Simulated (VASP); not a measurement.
Wanted: the native input for a VASP 6.6.1 run.

* Task: single point
* Functional: PBE
* Potentials or basis: VASP PAW PBE potentials, release 64 (Sn_d, O)
* Cutoff: 520 eV
* k mesh: 4 × 2 × 4
* Occupations: gaussian, width 0.1 eV
* Spin: no spin polarisation
* Dipole correction: no
* Further INCAR settings: ALGO = Normal; EDIFF = 1e-06; NBANDS = 64

The structure of SnO2 lies in POSCAR:

```
SnO2
1.0
   -4.0511406685      4.0514315408     -0.0007262461
    4.0546021276      4.0548239663     -0.0001514703
    2.0252149917     -2.0251553139     -5.1792669314
Sn O
4 8
Direct
    1.0000198597      0.4999420521      0.0000194927
    0.4999681709     -0.0000538054     -0.0000400105
    0.5000320374      0.2500578639      0.5000214313
   -0.0000225870      0.7500569214      0.4999994858
    0.2976939276      0.2500431500      0.0952334349
    0.7974979405      0.7498516647      0.0952047675
    0.2024742920      0.5001079965      0.4048164914
    0.7023441544      0.9999987275      0.4047521216
    0.7025087374      0.2498578571      0.9047994426
    0.2023324601      0.7500338321      0.9047762674
    0.2975052548      0.0001118152      0.5951763370
    0.7976457521      0.4999919246      0.5952407385
```

The input as run:

INCAR

```
SYSTEM = SnO2
ALGO = Normal ; EDIFF = 1E-6
ENCUT = 520 ; GGA = PE
ISIF = 2 ; ISMEAR = 0
LASPH = .True. ; LCHARG = .False.
LREAL = .False. ; LWAVE = .False.
NBANDS = 64 ; NELM = 100
PREC = Accurate ; SIGMA = 0.1
```

KPOINTS

```
k-points
0
Gamma
  4 2 4
  0 0 0
```

Potentials or basis: VASP PAW PBE potentials, release 64 (Sn_d, O).

The run is started by

```bash
$ cat potpaw_PBE.64/Sn_d/POTCAR potpaw_PBE.64/O/POTCAR > POTCAR
$ mpirun -np 1 vasp_std > vasp.out
```

It gave:

- Pressure: 0.5 GPa
- Largest force: 0.026 eV/Å
- Band gap on the k mesh: 1.32 eV

Caveat: the k points lie up to 0.55 Å⁻¹ apart; spin-orbit coupling is left out, which moves the levels of the heavy elements.

Wall time 6.4 min on 1 thread of Oxide Virtual Turin-like Processor, with other jobs on the host, peak memory 0.36 GiB.
